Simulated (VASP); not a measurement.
Here is a VASP 6.6.1 calculation.

Contents of INCAR:

```
PREC = Accurate
ENCUT = 520
EDIFF = 1E-6
ISMEAR = -1
SIGMA = 0.01
LREAL = Auto
LASPH = True
NELM = 120
ALGO = Normal
ISIF = 2
LWAVE = False
LCHARG = True
GGA = PE
LELF = True
LVHAR = True
NBANDS = 174
GGA_COMPAT = False
```

File KPOINTS:

```
Automatic mesh
0
Gamma
  2 2 2
  0.5 0.5 0.5
```

File POSCAR:

```
K8Ta8O23
1.0
    8.0464028700      0.0000000000      0.0000000000
    0.0000000000      8.0464028700      0.0000000000
    0.0000000000      0.0000000000      8.0464028700
K Ta O
8 8 23
Direct
    0.2485164400      0.2509871100      0.2484444200
    0.2482383700      0.2493795500      0.7515799600
    0.2485547600      0.7487414700      0.2484363200
    0.2483105100      0.7495155400      0.7516775700
    0.7515947100      0.2494503600      0.2482347800
    0.7516870700      0.2482943100      0.7516425000
    0.7517192600      0.7494616100      0.2482191700
    0.7513560600      0.7502103800      0.7513521700
    0.0007192300     -0.0002355500      0.0005777500
   -0.0114825400      0.0007467900      0.5003177200
   -0.0002784600      0.4998461000     -0.0002837200
    0.0116318200      0.4989854800      0.4999426900
    0.5004816500      0.0006853100     -0.0113935200
    0.4880925300     -0.0062287600      0.4881546000
    0.4999591100      0.4989354100      0.0114562900
    0.5120869800      0.5045342700      0.5118754300
   -0.0001779500      0.2490742300     -0.0001556100
   -0.0001721400     -0.0012339000      0.2496706800
    0.2496729900     -0.0012513600     -0.0002607700
    0.0000395700      0.2492449200      0.4997356700
   -0.0003978000     -0.0011618700      0.7497302000
    0.2522861200      0.0065755800      0.4990504100
   -0.0002028600      0.7491411600     -0.0002196500
    0.0001468500      0.4997350200      0.2498706000
    0.2498520700      0.4996306400      0.0000705700
   -0.0000646600      0.7491829600      0.4998302700
    0.0000544400      0.4996777200      0.7499614400
    0.2510522000      0.4968450100      0.5006941400
    0.4997346700      0.2492560500     -0.0001467900
    0.4990184600      0.0065700500      0.2521401200
    0.7497304600     -0.0012514800     -0.0003987400
    0.4990298600      0.0019642200      0.7487113800
    0.7488164800      0.0018570300      0.4988800700
    0.4997700300      0.7491069500     -0.0002265900
    0.5008778800      0.4969092400      0.2508747300
    0.7500019200      0.4996191700     -0.0000883600
    0.4997901700      0.7492529200      0.4992682900
    0.5008255900      0.4918752400      0.7474545300
    0.7476524300      0.4918192200      0.5008175700
```

Potentials or basis: VASP PAW PBE potentials, release 64 (K_sv, Ta_pv, O).

Launch:

```bash
$ cat potpaw_PBE.64/K_sv/POTCAR potpaw_PBE.64/Ta_pv/POTCAR potpaw_PBE.64/O/POTCAR > POTCAR
$ mpirun -np 1 vasp_std > vasp.out
```

**Question.** Estimate the band gap on the k mesh.

**Answer.** 0.22 eV.

**Question.** Predict the largest force.

**Answer.** 0.273 eV/Å.

**Question.** What does it give for the pressure?

**Answer.** 1.7 GPa.

Stress tensor (GPa, compression positive):
```
 1.72 -0.46 -0.06
-0.46  1.62 -0.45
-0.06 -0.45  1.69
```

Caveat: spin-orbit coupling is left out, which moves the levels of the heavy elements.

The PBE single point behind this (39 atoms in its input) needed 5.3 min (wall time) on one MPI rank of AMD EPYC 9R45 (Zen 5). The host was shared with other jobs, which can slow a run.
